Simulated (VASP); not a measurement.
# Lu (Pm-3m) in VASP: notebook, part 2 of 2

VASP 6.6.1. Earlier steps stand in the parts before.

### 5 Single point, LDA (27.27 Å³/atom)

This run uses another cell than the first one, of 27.27 Å³/atom.

File INCAR:

```
SYSTEM = Lu
PREC = Accurate
ENCUT = 520
EDIFF = 1E-6
ISMEAR = -1
SIGMA = 0.1
LREAL = .FALSE.
LASPH = .TRUE.
NELM = 60
ALGO = Normal
ISIF = 2
LWAVE = .FALSE.
LCHARG = .TRUE.
GGA = CA
LELF = .TRUE.
LVHAR = .TRUE.
NBANDS = 18
```

File KPOINTS:

```
regular mesh
0
G
  12 12 12
  0 0 0
```

File POSCAR:

```
Lu
1.0
    3.0097852436      0.0000000000      0.0000000000
    0.0000000000      3.0097852436      0.0000000000
    0.0000000000      0.0000000000      3.0097852436
Lu
1
Direct
    0.0000000000      0.0000000000      0.0000000000
```

Potentials or basis: VASP PAW PBE potentials, release 64 (Lu).

Started as:

```
$ cat potpaw_PBE.64/Lu/POTCAR > POTCAR
$ mpirun -np 1 vasp_std > vasp.out
```

OUTCAR:

```text
SYSTEM = Lu
   PREC = Accurate
   ENCUT = 520
   EDIFF = 1E-6
   ISMEAR = -1
   LREAL = .FALSE.
   LASPH = .TRUE.
   NELM = 60
   ISIF = 2
   GGA = CA

 ion  position               nearest neighbor table
   1  0.000  0.000  0.000-

  LATTYP: Found a simple cubic cell.
 ALAT       =     3.0097852436

  Lattice vectors:

 A1 = (   3.0097852436,   0.0000000000,   0.0000000000)
 A2 = (   0.0000000000,   3.0097852436,   0.0000000000)
 A3 = (   0.0000000000,   0.0000000000,   3.0097852436)

Analysis of symmetry for initial positions (statically):
=====================================================================
 Subroutine PRICEL returns:
 Original cell was already a primitive cell.

 Routine SETGRP: Setting up the symmetry group for a
 simple cubic supercell.

 Subroutine GETGRP returns: Found 48 space group operations
 (whereof 48 operations were pure point group operations)
 out of a pool of 48 trial point group operations.

The static configuration has the point symmetry O_h .

Analysis of symmetry for dynamics (positions and initial velocities):
=====================================================================
[... 153 lines left out ...]

  energy without entropy =       -4.29276340  energy(sigma->0) =       -4.32385896

 E-fermi :   2.1060     XC(G=0): -11.2421

 val. band max:        2.0871610918   @ k =   0.4167   0.4167   0.3333
 cond. band min:       2.1072762926   @ k =   0.2500   0.0833   0.0833
 fundamental gap:      0.0201152008
 Fermi energy:         2.1060140446

 k-point     1 :       0.0000    0.0000    0.0000
  band No.  band energies     occupation
      1     -53.9236      2.00000
      2     -24.3540      2.00000
      3     -24.3540      2.00000
      4     -24.3540      2.00000
      5      -3.8693      2.00000
      6      -3.0481      2.00000
[... 481 lines left out ...]
      5      -3.1133      2.00000
      6      -3.0941      2.00000
[... 10 lines left out ...]
     17       7.0631      0.00000
     18      11.7952      0.00000

 [... further k-points ...]

------------------------ aborting loop because EDIFF is reached ----------------------------------------

  FORCE on cell =-STRESS in cart. coord.  units (eV):
  Direction    XX          YY          ZZ          XY          YZ          ZX
  --------------------------------------------------------------------------------------
  -------------------------------------------------------------------------------------
  Total        0.2810382      0.2810382      0.2810382      0.0000000      0.0000000     -0.0000000
  in kB       16.5146488     16.5146488     16.5146488      0.0000000      0.0000000     -0.0000000
  external PRESSURE =      16.5146488 kB  Pullay stress =       0.0000000 kB

 VOLUME and BASIS-vectors are now :
 -----------------------------------------------------------------------------
  energy-cutoff  :      520.00
  volume of cell :       27.27
      direct lattice vectors                 reciprocal lattice vectors
     3.009785244  0.000000000  0.000000000     0.332249619  0.000000000  0.000000000
     0.000000000  3.009785244  0.000000000     0.000000000  0.332249619  0.000000000
     0.000000000  0.000000000  3.009785244     0.000000000  0.000000000  0.332249619

 POSITION                                       TOTAL-FORCE (eV/Angst)
 -----------------------------------------------------------------------------------
      0.00000      0.00000      0.00000         0.000000      0.000000      0.000000
 -----------------------------------------------------------------------------------
    total drift:                                0.000000      0.000000     -0.000000

  FREE ENERGIE OF THE ION-ELECTRON SYSTEM (eV)
  ---------------------------------------------------
  free  energy   TOTEN  =        -4.3549545076 eV

  energy  without entropy=       -4.2927634032  energy(sigma->0) =       -4.32385896
```

OSZICAR:

```text
N       E                     dE             d eps       ncg     rms          rms(c)
DAV:   1     0.862514591676E+02    0.86251E+02   -0.10274E+04  3760   0.467E+03
DAV:   2     0.173043177243E+01   -0.84521E+02   -0.82699E+02  3162   0.362E+02
DAV:   3    -0.427530661451E+01   -0.60057E+01   -0.59129E+01  3380   0.748E+01
DAV:   4    -0.449881314732E+01   -0.22351E+00   -0.22226E+00  4330   0.118E+01
DAV:   5    -0.450395847369E+01   -0.51453E-02   -0.51409E-02  3628   0.158E+00    0.344E+00
DAV:   6    -0.436665645375E+01    0.13730E+00   -0.54340E-01  4700   0.134E+01    0.122E+00
DAV:   7    -0.435590823980E+01    0.10748E-01   -0.37600E-02  4164   0.162E+00    0.343E-01
DAV:   8    -0.435471936681E+01    0.11889E-02   -0.65424E-03  4848   0.635E-01    0.870E-02
DAV:   9    -0.435495412180E+01   -0.23475E-03   -0.42886E-04  3840   0.214E-01    0.455E-02
DAV:  10    -0.435495489090E+01   -0.76910E-06   -0.12042E-04  4614   0.631E-02    0.630E-03
DAV:  11    -0.435495450761E+01    0.38329E-06   -0.21579E-06  2982   0.141E-02
   1 F= -.43549545E+01 E0= -.43238590E+01  d E =-.621911E-01
```

stdout:

```text
POSCAR found type information on POSCAR Lu
 POSCAR found :  1 types and       1 ions
 scaLAPACK will be used
 -----------------------------------------------------------------------------
|                                                                             |
|                                                                             |
|     You enforced a specific xc type in the INCAR file but a different       |
|     I HOPE YOU KNOW WHAT YOU ARE DOING!                                     |
|                                                                             |
 -----------------------------------------------------------------------------

 LDA part: xc-table for (Slater(with rela. corr.)+CA(PZ))
 , standard interpolation
 POSCAR, INCAR and KPOINTS ok, starting setup
 FFT: planning ... GRIDC
 FFT: planning ... GRID_SOFT
 FFT: planning ... GRID
 WAVECAR not read
 entering main loop
```

It took 63 s on 1 thread of Intel Xeon 8259CL, shared host; peak memory 0.13 GiB.

Results:

* Free energy: -4.3550 eV
* Pressure: 1.7 GPa
* Band gap on the k mesh: zero (an odd number of electrons rules out a gap without spin polarisation)

Levels at points of the mesh, in eV from the Fermi level:
```tsv
k point	band 10	band 11	band 12	band 13	band 14	band 15
(0.00, 0.00, 0.00)	-5.11	-5.11	-5.06	-0.70	-0.70	7.15
(0.50, 0.00, 0.00)	-5.03	-5.03	-2.69	0.10	0.22	3.62
(0.50, 0.50, 0.00)	-5.05	-5.03	-2.32	-0.05	4.39	4.39
(0.50, 0.50, 0.50)	-5.06	-5.06	-0.74	-0.74	-0.74	6.58
```

Caveat: the PAW data sets were made with another functional, which shifts forces and pressure a little; spin-orbit coupling is left out, which moves the levels of the heavy elements.

### 6 Overview

```tsv
cell	k mesh	gap on the mesh (eV)	pressure (GPa)
a = 3.051 Å, 1 atom	10 × 10 × 10	none	0.1
a = 2.924 Å, 1 atom	12 × 12 × 12	none	5.5
a = 2.967 Å, 1 atom	12 × 12 × 12	none	3.3
a = 3.010 Å, 1 atom	12 × 12 × 12	none	1.7
```

Alike in all rows: task single point; level LDA; potentials or basis VASP PAW PBE potentials, release 64 (Lu); no spin polarisation; cutoff (eV) 520; smearing fermi-dirac 0.1 eV.

Caveats: the PAW data sets were made with another functional, which shifts forces and pressure a little; spin-orbit coupling is left out, which moves the levels of the heavy elements; the cell stands under pressure (at least some runs).

Absolute energies hang on the potentials; compare differences alone.

The gap in the log of VASP goes by the Fermi energy; the results here count the filled bands.